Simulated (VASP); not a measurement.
Here is a VASP 6.6.1 calculation.

File POSCAR:

```
MgS
1.0
    0.0000000000      2.6507510000      2.6507510000
    2.6507510000      0.0000000000      2.6507510000
    2.6507510000      2.6507510000      0.0000000000
Mg S
1 1
Direct
    0.0000000000      0.0000000000      0.0000000000
    0.5000000000      0.5000000000      0.5000000000
```

File INCAR.step1:

```
PREC = Accurate
ENCUT = 660
ISMEAR = 1
SIGMA = 0.0729
LREAL = False
LASPH = True
NELM = 120
NBANDS = 11
GGA = PE
ALGO = Normal
EDIFF = 1E-5
LWAVE = True
LCHARG = False
GGA_COMPAT = False
```

The input INCAR.step2:

```
PREC = Accurate
ENCUT = 660
EDIFF = 1E-6
ISMEAR = 1
SIGMA = 0.0729
LREAL = False
LASPH = True
NELM = 120
ALGO = Normal
ISIF = 2
LWAVE = False
LCHARG = True
METAGGA = R2SCAN
LMIXTAU = True
LELF = True
LVHAR = True
NBANDS = 11
ISTART = 1
GGA_COMPAT = False
```

The input KPOINTS:

```
regular mesh
0
Gamma
  8 8 8
```

Potentials or basis: VASP PAW PBE potentials, release 64 (Mg, S).

The run is started by

```bash
$ cat potpaw_PBE.64/Mg/POTCAR potpaw_PBE.64/S/POTCAR > POTCAR
$ cp INCAR.step1 INCAR
$ mpirun -np 1 vasp_std > vasp.out
$ cp INCAR.step2 INCAR
$ mpirun -np 1 vasp_std > vasp.out
```

(1) Predict the pressure.

(2) What does it give for the band gap on the k mesh?

## Answers

(1) -4.4 GPa.

(2) 3.31 eV (least direct gap 4.16 eV).

Caveat: the cell stands under tension; the PAW data sets were made with another functional, which shifts forces and pressure a little.

Run time: the r2SCAN single point behind this (2 atoms in its input) took 60 s of wall time on one MPI rank of Intel Xeon (Emerald Rapids). The host was shared, so the time is rough.
